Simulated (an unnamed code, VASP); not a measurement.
# Be6S in VASP and in the unnamed code

```
Be S
1.0
    -1.63729    1.63729    6.36952
     1.63729   -1.63729    6.36952
     1.63729    1.63729   -6.36952
Be S
6 1
Direct
  0.36475 0.86475 0.50000
  0.74418 0.74418 0.00000
  0.86475 0.36475 0.50000
  0.63525 0.13525 0.50000
  0.13525 0.63525 0.50000
  0.25582 0.25582 0.00000
  0.00000 0.00000 0.00000
```

Alike in both runs: functional PBE; k mesh 14 × 14 × 14; occupations gaussian, width 0.1 eV; no spin polarisation.

The unnamed code relaxed the structure, and its values are those at the end. VASP's run is a single point on that final structure, the one shown.

```csv
,VASP,unnamed code
version,VASP 6.6.1,unnamed code
potentials or method,"VASP PAW PBE potentials, release 64 (Be, S)","scalar-relativistic, plane waves, PAW"
plane-wave cutoff (eV),520,420
valence electrons in the cell,18,18
```

```tsv
	VASP	unnamed code	unnamed code less VASP
gap on the k mesh at the Fermi level (eV)	none	none	-
pressure (GPa)	0.1	0.0	-0.07
```

A gap of «none» marks a metal or a gap that the smearing closes.

Cost of the runs:

- unnamed code: 151 s of wall time on 1 thread of an Intel Xeon at 2.5 GHz (Skylake/Cascade Lake), started by `dft run input.yaml --threads 1 --pin off --max-ram 2560MiB --backend cpu --events-out ev --progress --plain --runs-dir out`.

Each run was timed once on a host shared with other jobs, which can slow it. The unnamed code's time covers its whole relaxation, of 5 steps. The unnamed code was a development build. These times show the scale of the cost.
